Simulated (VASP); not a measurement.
# HgPb2I4 (P1) in VASP: single point with r2SCAN

Aim: the single point of HgPb2I4 with r2SCAN.

Everything below comes from runs of VASP 6.6.1. Logs are shortened: lines on timing, memory, paths and dates and some standing lists are left out, and cuts for length are marked.

### Step 1. The cell of the first run

The typed cell holds 7 atoms: a = 8.384 Å, b = 4.837 Å, c = 7.159 Å, α = 89.99°, β = 90.01°, γ = 89.70°.

### Step 2. Single point, r2SCAN

File POSCAR:

```
HgPb2I4
1.0
    7.2496350000      4.2109870000     -0.0007670000
   -2.4076420000      4.1955670000      0.0005750000
   -0.0009920000      0.0004090000      7.1585170000
Pb I Hg
2 4 1
Direct
    0.0311510000      0.9599930000      0.9958270000
    0.4990260000      0.4356580000      0.0100600000
    0.1880280000      0.5233690000      0.1873890000
    0.6836270000      0.9488270000      0.2429310000
    0.3698520000      0.9541360000      0.8185370000
    0.8100300000      0.5033600000      0.7583100000
    0.4770430000      0.4934390000      0.4694200000
```

File INCAR.step1:

```
SYSTEM = HgPb2I4
PREC = Accurate ; ENCUT = 440
ISMEAR = -1 ; SIGMA = 0.1
LREAL = .False. ; LASPH = .True.
NELM = 120 ; NBANDS = 43
GGA = PE ; ALGO = Normal
EDIFF = 1E-5 ; LWAVE = .True.
LCHARG = .False. ; GGA_COMPAT = .False.
```

File INCAR.step2:

```
SYSTEM = HgPb2I4
PREC = Accurate ; ENCUT = 440
EDIFF = 1E-6 ; ISMEAR = -1
SIGMA = 0.1 ; LREAL = .False.
LASPH = .True. ; NELM = 120
ALGO = Normal ; ISIF = 2
LWAVE = .False. ; LCHARG = .False.
METAGGA = R2SCAN ; LMIXTAU = .True.
NBANDS = 43 ; ISTART = 1
GGA_COMPAT = .False.
```

File KPOINTS:

```
Automatic mesh
0
Gamma
  2 4 3
  0.5 0.5 0
```

Potentials or basis: VASP PAW PBE potentials, release 64 (Pb_d, I, Hg).

Started as:

```bash
$ cat potpaw_PBE.64/Pb_d/POTCAR potpaw_PBE.64/I/POTCAR potpaw_PBE.64/Hg/POTCAR > POTCAR
$ cp INCAR.step1 INCAR
$ mpirun -np 1 vasp_std > vasp.out
$ cp INCAR.step2 INCAR
$ mpirun -np 1 vasp_std > vasp.out
```

OUTCAR:

```text
SYSTEM = HgPb2I4
   PREC = Accurate
   ENCUT = 440
   EDIFF = 1E-6
   ISMEAR = -1
   LREAL = .False.
   LASPH = .True.
   NELM = 120
   ISIF = 2
   METAGGA = R2SCAN
   ISTART = 1

 ion  position               nearest neighbor table
   1  0.031  0.960  0.996-   3 2.84   5 3.11   3 3.33   6 3.35   4 3.41   6 3.63
   2  0.499  0.436  0.010-   5 2.92   3 2.93   5 3.05   6 3.19   4 3.27   7 3.31   4 3.37   7 3.88

   3  0.188  0.523  0.187-   1 2.84   2 2.93   7 3.16   1 3.33
   4  0.684  0.949  0.243-   7 3.24   2 3.27   2 3.37   1 3.41   7 3.54
   5  0.370  0.954  0.819-   2 2.92   2 3.05   1 3.11   7 3.46
   6  0.810  0.503  0.758-   2 3.19   1 3.35   7 3.47   1 3.63
   7  0.477  0.493  0.469-   3 3.16   4 3.24   2 3.31   5 3.46   6 3.47   4 3.54   2 3.88

  LATTYP: Found a triclinic cell.
 ALAT       =     9.6572894040
 B/A-ratio  =     0.5008967962
 C/A-ratio  =     0.7412553131
 COS(alpha) =     0.0002373955
 COS(beta)  =     0.0002774472
 COS(gamma) =     0.4963382867

  Lattice vectors:

 A1 = (   9.6572770000,   0.0154200000,  -0.0013420000)
 A2 = (   2.4076420000,  -4.1955670000,  -0.0005750000)
 A3 = (   0.0009920000,  -0.0004090000,  -7.1585170000)

Analysis of symmetry for initial positions (statically):
=====================================================================
 Subroutine PRICEL returns:
 Original cell was already a primitive cell.

 Routine SETGRP: Setting up the symmetry group for a
 triclinic supercell.

 Subroutine GETGRP returns: Found  1 space group operations
 (whereof  1 operations were pure point group operations)
 out of a pool of  2 trial point group operations.

The static configuration has the point symmetry C_1 .

Analysis of symmetry for dynamics (positions and initial velocities):
=====================================================================
 Subroutine PRICEL returns:
 Original cell was already a primitive cell.

 Routine SETGRP: Setting up the symmetry group for a
 triclinic supercell.

 Subroutine GETGRP returns: Found  1 space group operations
 (whereof  1 operations were pure point group operations)
 out of a pool of  2 trial point group operations.

The dynamic configuration has the point symmetry C_1 .

 Subroutine INISYM returns: Found  1 space group operations
 (whereof  1 operations are pure point group operations),
 and found     1 'primitive' translations

----------------------------------------------------------------------------------------

                                     Primitive cell

  volume of cell :     290.3128

  direct lattice vectors                    reciprocal lattice vectors
     7.249635000  4.210987000 -0.000767000     0.103454066  0.059367506  0.000010944
    -2.407642000  4.195567000  0.000575000    -0.103834293  0.178761109 -0.000024602
    -0.000992000  0.000409000  7.158517000     0.000019425 -0.000007998  0.139693741

  length of vectors
     8.383890489  4.837305322  7.158517080     0.119278014  0.206729521  0.139693743

  position of ions in fractional coordinates (direct lattice)
     0.031151000  0.959993000  0.995827000
     0.499026000  0.435658000  0.010060000
     0.188028000  0.523369000  0.187389000
     0.683627000  0.948827000  0.242931000
     0.369852000  0.954136000  0.818537000
     0.810030000  0.503360000  0.758310000
     0.477043000  0.493439000  0.469420000

  ion indices of the primitive-cell ions
   primitive index   ion index
                 1           1
                 2           2
                 3           3
                 4           4
                 5           5
                 6           6
                 7           7

----------------------------------------------------------------------------------------

 KPOINTS: Automatic mesh

Automatic generation of k-mesh.
 Grid dimensions read from file:
 generate k-points for:    2    4    3

 Generating k-lattice:

  Cartesian coordinates                     Fractional coordinates (reciprocal lattice)
     0.051727033  0.029683753  0.000005472     0.500000000  0.000000000  0.000000000
    -0.025958573  0.044690277 -0.000006151    -0.000000000  0.250000000  0.000000000
     0.000006475 -0.000002666  0.046564580    -0.000000000  0.000000000  0.333333333

  Length of vectors
     0.059639007  0.051682380  0.046564581

  Shift w.r.t. Gamma in fractional coordinates (k-lattice)
     0.500000000  0.500000000  0.000000000

 Subroutine IBZKPT returns following result:
 ===========================================

 Found     12 irreducible k-points:

 Following reciprocal coordinates:
            Coordinates               Weight
  0.250000  0.125000 -0.000000      2.000000
 -0.250000  0.125000 -0.000000      2.000000
  0.250000  0.375000 -0.000000      2.000000
 -0.250000  0.375000  0.000000      2.000000
  0.250000  0.125000  0.333333      2.000000
 -0.250000  0.125000  0.333333      2.000000
  0.250000  0.375000  0.333333      2.000000
 -0.250000  0.375000  0.333333      2.000000
  0.250000 -0.375000  0.333333      2.000000
 -0.250000 -0.375000  0.333333      2.000000
  0.250000 -0.125000  0.333333      2.000000
 -0.250000 -0.125000  0.333333      2.000000
   k-points           NKPTS =     12   k-points in BZ     NKDIM =     12   number of bands    NBANDS=     43
   number of dos      NEDOS =    301   number of ions     NIONS =      7
   total plane-waves  NPLWV = 108000
   dimension x,y,z NGX =    60 NGY =   36 NGZ =   50
   dimension x,y,z NGXF=   120 NGYF=   72 NGZF=  100
   ions per type =               2   4   1
   NGX,Y,Z   is equivalent  to a cutoff of  11.90, 12.37, 11.61 a.u.
   NGXF,Y,Z  is equivalent  to a cutoff of  23.80, 24.74, 23.22 a.u.
 SYSTEM =  HgPb2I4
   PREC   = accura    normal or accurate (medium, high low for compatibility)
   ISTART =      1    job   : 0-new  1-cont  2-samecut
   ICHARG =      0    charge: 1-file 2-atom 10-const
   ISPIN  =      1    spin polarized calculation?
   LNONCOLLINEAR =      F non collinear calculations
   LSORBIT =      F    spin-orbit coupling
   LASPH  =      T    aspherical Exc in radial PAW
   ENCUT  =  440.0 eV  32.34 Ry    5.69 a.u.  14.34  8.27 12.24*2*pi/ulx,y,z
   NELM   =    120;   NELMIN=  2; NELMDL=  0     # of ELM steps
   EDIFF  = 0.1E-05   stopping-criterion for ELM
   LREAL  =      F    real-space projection
   EDIFFG = 0.1E-04   stopping-criterion for IOM
   NSW    =      0    number of steps for IOM
   IBRION =     -1    ionic relax: 0-MD 1-quasi-New 2-CG
   NFREE  =      0    steps in history (QN), initial steepest desc. (CG)
   ISIF   =      2    stress and relaxation
   ISYM   =      2    0-nonsym 1-usesym 2-fastsym
   POTIM  = 0.5000    time-step for ionic-motion
   TEBEG  =    0.0;   TEEND  =   0.0 temperature during run
   PSTRESS=    0.0 pullay stress
   NELECT =      68.0000    total number of electrons
   NUPDOWN=      -1.0000    fix difference up-down
   EMIN   =  10.00;   EMAX   =-10.00  energy-range for DOS
   EFERMI =   0.00;   METHOD = LEGACY
   ISMEAR =    -1;   SIGMA  =   0.10  broadening in eV -4-tet -1-fermi 0-gaus
   EFERMI_NEDOS =   21; number of points for ismear=-14 and -15
   IALGO  =     38    algorithm
   IMIX   =      4    mixing-type and parameters
     AMIX     =   0.40;   BMIX     =  1.00
     AMIX_MAG =   1.60;   BMIX_MAG =  1.00
  volume/ion in A,a.u.               =      41.47       279.88
  Fermi-wavevector in a.u.,A,eV,Ry     =   1.009150  1.907017 13.855953  1.018384
  Thomas-Fermi vector in A             =   2.142061
   LORBIT       =      0    0 simple, 1 ext, 2 COOP (PROOUT), +10 PAW based schemes
   METAGGA = R2SCAN    functional components
   LHFCALC =     F    Hartree Fock is set to
   AEXX    =    0.0000 exact exchange contribution
   IVDW    =     0    specifies the selected vdW correction
   LEPSILON=     F    determine dielectric tensor
   LRPA    =     F    only Hartree local field effects (RPA)
 non-spin polarized calculation
  energy-cutoff  :      440.00
  volume of cell :      290.31
 maximum number of plane-waves:      6102
 NGX is ok and might be reduce to    60
   NGX = 29   NGY = 17   NGZ = 25

 number of electron      68.0000002 magnetization

 Free energy of the ion-electron system (eV)
  ---------------------------------------------------
  ext. energy  EPLUGINS =         0.00000000
  ---------------------------------------------------
  free energy    TOTEN  =      -262.76595175 eV

  energy without entropy =     -262.76513565  energy(sigma->0) =     -262.76554370

 E-fermi :   3.4486     XC(G=0):  -8.4210

 val. band max:        2.7049322104   @ k =  -0.2500   0.3750   0.0000
 cond. band min:       4.0726674387   @ k =  -0.2500   0.1250  -0.0000
 fundamental gap:      1.3677352284
 Fermi energy:         3.4486017964

 k-point     1 :       0.2500    0.1250   -0.0000
  band No.  band energies     occupation
      1     -15.1423      2.00000
      2     -15.0905      2.00000
      3     -15.0759      2.00000
      4     -15.0453      2.00000
      5     -15.0308      2.00000
      6     -14.8858      2.00000
[... 35 lines left out ...]
     42       8.1847      0.00000
     43       8.3492      0.00000

 k-point     2 :      -0.2500    0.1250   -0.0000
  band No.  band energies     occupation
      1     -15.1419      2.00000
      2     -15.0908      2.00000
      3     -15.0761      2.00000
      4     -15.0454      2.00000
      5     -15.0306      2.00000
      6     -14.8858      2.00000
[... 35 lines left out ...]
     42       7.9065      0.00000
     43       8.4042      0.00000

 k-point     3 :       0.2500    0.3750   -0.0000
  band No.  band energies     occupation
      1     -15.1561      2.00000
      2     -15.0917      2.00000
      3     -15.0737      2.00000
      4     -15.0427      2.00000
      5     -15.0303      2.00000
      6     -14.8861      2.00000
[... 367 lines left out ...]
      6     -14.8858      2.00000
[... 35 lines left out ...]
     42       8.1779      0.00000
     43       8.3491      0.00000

 k-point    12 :      -0.2500   -0.1250    0.3333
  band No.  band energies     occupation
      1     -15.1424      2.00000
      2     -15.0906      2.00000
      3     -15.0759      2.00000
      4     -15.0453      2.00000
      5     -15.0308      2.00000
      6     -14.8858      2.00000
[... 35 lines left out ...]
     42       8.2361      0.00000
     43       8.4733      0.00000

------------------------ aborting loop because EDIFF is reached ----------------------------------------

  FORCE on cell =-STRESS in cart. coord.  units (eV):
  Direction    XX          YY          ZZ          XY          YZ          ZX
  --------------------------------------------------------------------------------------
  -------------------------------------------------------------------------------------
  Total        9.3805219      6.8986545      8.1412937     -0.4487480     -1.2201284      0.8292671
  in kB       51.7691967     38.0722744     44.9301480     -2.4765489     -6.7336409      4.5765568
  external PRESSURE =      44.9238730 kB  Pullay stress =       0.0000000 kB

 VOLUME and BASIS-vectors are now :
 -----------------------------------------------------------------------------
  energy-cutoff  :      440.00
  volume of cell :      290.31
      direct lattice vectors                 reciprocal lattice vectors
     7.249635000  4.210987000 -0.000767000     0.103454066  0.059367506  0.000010944
    -2.407642000  4.195567000  0.000575000    -0.103834293  0.178761109 -0.000024602
    -0.000992000  0.000409000  7.158517000     0.000019425 -0.000007998  0.139693741

 POSITION                                       TOTAL-FORCE (eV/Angst)
 -----------------------------------------------------------------------------------
     -2.08647      4.15930      7.12917        -1.826027     -0.245947     -0.763921
      2.56884      3.92923      0.07188         1.644168      1.193670      0.418141
      0.10286      2.98769      1.34158        -0.866230     -1.462765      1.450622
      2.67137      6.85971      1.73905         0.526284      0.507567     -0.086208
      0.38326      5.56092      5.85978        -0.330349     -0.280155     -1.537079
      4.65976      5.52322      5.42804         0.521660      0.427813     -0.040324
      2.26990      4.07927      3.36027         0.330494     -0.140184      0.558769
 -----------------------------------------------------------------------------------
    total drift:                                0.000468     -0.000908      0.000310

  FREE ENERGIE OF THE ION-ELECTRON SYSTEM (eV)
  ---------------------------------------------------
  free  energy   TOTEN  =      -262.7659517538 eV

  energy  without entropy=     -262.7651356482  energy(sigma->0) =     -262.76554370
```

Run time: 6.7 min. Hardware: 1 thread of Intel Xeon (Emerald Rapids), shared host; peak memory 0.41 GiB.

Results:

| Property | Result |
| --- | --- |
| Free energy | -262.7660 eV |
| Pressure | 4.5 GPa |
| Largest force | 2.235 eV/Å |
| Band gap on the k mesh | 1.37 eV |

Forces in eV/Å, atoms in the order of the input:
```
Pb  -1.826 -0.246 -0.764
Pb   1.644  1.194  0.418
I   -0.866 -1.463  1.451
I    0.526  0.508 -0.086
I   -0.330 -0.280 -1.537
I    0.522  0.428 -0.040
Hg   0.330 -0.140  0.559
```

Caveat: the cell stands under pressure; the PAW data sets were made with another functional, which shifts forces and pressure a little; spin-orbit coupling is left out, which moves the levels of the heavy elements; a shifted mesh leaves out Γ, where band edges can lie.
